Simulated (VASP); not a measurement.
A run of VASP 6.6.1:

File INCAR:

```
SYSTEM = InAs
ALGO = Normal
EDIFF = 1E-6
ENCUT = 520
GGA = PS
ISIF = 2
ISMEAR = -1
LASPH = .TRUE.
LCHARG = .FALSE.
LREAL = Auto
LUSENCCL = .FALSE.
LWAVE = .FALSE.
NBANDS = 326
NELM = 100
PREC = Accurate
SIGMA = 0.05
```

The input KPOINTS:

```
Automatic mesh
0
Gamma
  1 1 1
  0.5 0.5 0.5
```

Contents of POSCAR:

```
InAs
1.0
   12.1910138033      0.0000000000      0.0000000000
    0.0000000000     12.1910138033      0.0000000000
    0.0000000000      0.0000000000     12.1910138033
In As
32 32
Direct
    0.0000000000      0.0000000000      0.0000000000
    0.0000000000      0.0000000000      0.5000000000
    0.0000000000      0.5000000000      0.0000000000
    0.0000000000      0.5000000000      0.5000000000
    0.5000000000      0.0000000000      0.0000000000
    0.5000000000      0.0000000000      0.5000000000
    0.5000000000      0.5000000000      0.0000000000
    0.5000000000      0.5000000000      0.5000000000
    0.2500000000      0.2500000000      0.0000000000
    0.2500000000      0.2500000000      0.5000000000
    0.2500000000      0.7500000000      0.0000000000
    0.2500000000      0.7500000000      0.5000000000
    0.7500000000      0.2500000000      0.0000000000
    0.7500000000      0.2500000000      0.5000000000
    0.7500000000      0.7500000000      0.0000000000
    0.7500000000      0.7500000000      0.5000000000
    0.2500000000      0.0000000000      0.2500000000
    0.2500000000      0.0000000000      0.7500000000
    0.2500000000      0.5000000000      0.2500000000
    0.2500000000      0.5000000000      0.7500000000
    0.7500000000      0.0000000000      0.2500000000
    0.7500000000      0.0000000000      0.7500000000
    0.7500000000      0.5000000000      0.2500000000
    0.7500000000      0.5000000000      0.7500000000
    0.0000000000      0.2500000000      0.2500000000
    0.0000000000      0.2500000000      0.7500000000
    0.0000000000      0.7500000000      0.2500000000
    0.0000000000      0.7500000000      0.7500000000
    0.5000000000      0.2500000000      0.2500000000
    0.5000000000      0.2500000000      0.7500000000
    0.5000000000      0.7500000000      0.2500000000
    0.5000000000      0.7500000000      0.7500000000
    0.1250000000      0.1250000000      0.1250000000
    0.1250000000      0.1250000000      0.6250000000
    0.1250000000      0.6250000000      0.1250000000
    0.1250000000      0.6250000000      0.6250000000
    0.6250000000      0.1250000000      0.1250000000
    0.6250000000      0.1250000000      0.6250000000
    0.6250000000      0.6250000000      0.1250000000
    0.6250000000      0.6250000000      0.6250000000
    0.3750000000      0.3750000000      0.1250000000
    0.3750000000      0.3750000000      0.6250000000
    0.3750000000      0.8750000000      0.1250000000
    0.3750000000      0.8750000000      0.6250000000
    0.8750000000      0.3750000000      0.1250000000
    0.8750000000      0.3750000000      0.6250000000
    0.8750000000      0.8750000000      0.1250000000
    0.8750000000      0.8750000000      0.6250000000
    0.3750000000      0.1250000000      0.3750000000
    0.3750000000      0.1250000000      0.8750000000
    0.3750000000      0.6250000000      0.3750000000
    0.3750000000      0.6250000000      0.8750000000
    0.8750000000      0.1250000000      0.3750000000
    0.8750000000      0.1250000000      0.8750000000
    0.8750000000      0.6250000000      0.3750000000
    0.8750000000      0.6250000000      0.8750000000
    0.1250000000      0.3750000000      0.3750000000
    0.1250000000      0.3750000000      0.8750000000
    0.1250000000      0.8750000000      0.3750000000
    0.1250000000      0.8750000000      0.8750000000
    0.6250000000      0.3750000000      0.3750000000
    0.6250000000      0.3750000000      0.8750000000
    0.6250000000      0.8750000000      0.3750000000
    0.6250000000      0.8750000000      0.8750000000
```

Potentials or basis: VASP PAW PBE potentials, release 64 (In_d, As).

The run is started by

```sh
$ cat potpaw_PBE.64/In_d/POTCAR potpaw_PBE.64/As/POTCAR > POTCAR
$ mpirun -np 1 vasp_std > vasp.out
```

Hardware: 1 × NVIDIA H100 80GB with 1 thread of AMD EPYC 7R13 Processor (Zen 3) (shared host).

Problem. How long does it take, and how much memory?

Solution. Run time: 2.2 min on 1 × NVIDIA H100 80GB with 1 thread of AMD EPYC 7R13 Processor (Zen 3), with other jobs on the host, peak memory 2.2 GiB. Counts: scf iterations 15, k points 1.
